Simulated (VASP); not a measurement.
A run of VASP 6.6.1:

The input INCAR:

```
PREC = Accurate
ENCUT = 500
EDIFF = 1E-6
ISMEAR = -1
SIGMA = 0.05
LREAL = False
LASPH = True
NELM = 120
ALGO = Normal
ISIF = 2
LWAVE = False
LCHARG = True
GGA = CA
LELF = True
LVHAR = True
NBANDS = 36
GGA_COMPAT = False
```

The input KPOINTS:

```
regular mesh
0
Gamma
  5 5 5
```

Contents of POSCAR:

```
HfRh3
1.0
    4.7055800056      0.0000000000      0.0000000000
    0.0000000000      4.7055800056      0.0000000000
    0.0000000000      0.0000000000      4.7055800056
Hf Rh
1 3
Direct
    0.0000000000      0.0000000000      0.0000000000
    0.5000000000      0.0000000000      0.0000000000
    0.0000000000      0.0000000000      0.5000000000
    0.0000000000      0.5000000000      0.0000000000
```

Potentials or basis: VASP PAW LDA potentials, release 64 (Hf_pv, Rh_pv).

Launch:

```sh
$ cat potpaw_LDA.64/Hf_pv/POTCAR potpaw_LDA.64/Rh_pv/POTCAR > POTCAR
$ mpirun -np 1 vasp_std > vasp.out
```

Hardware: 1 thread of Intel Xeon 8481C, with other jobs on the host.

**Question.** Estimate the wall time of this run.

**Answer.** It took 34 s on 1 thread of Intel Xeon 8481C, with other jobs on the host, peak memory 0.18 GiB. Counts: scf iterations 14, k points 10.
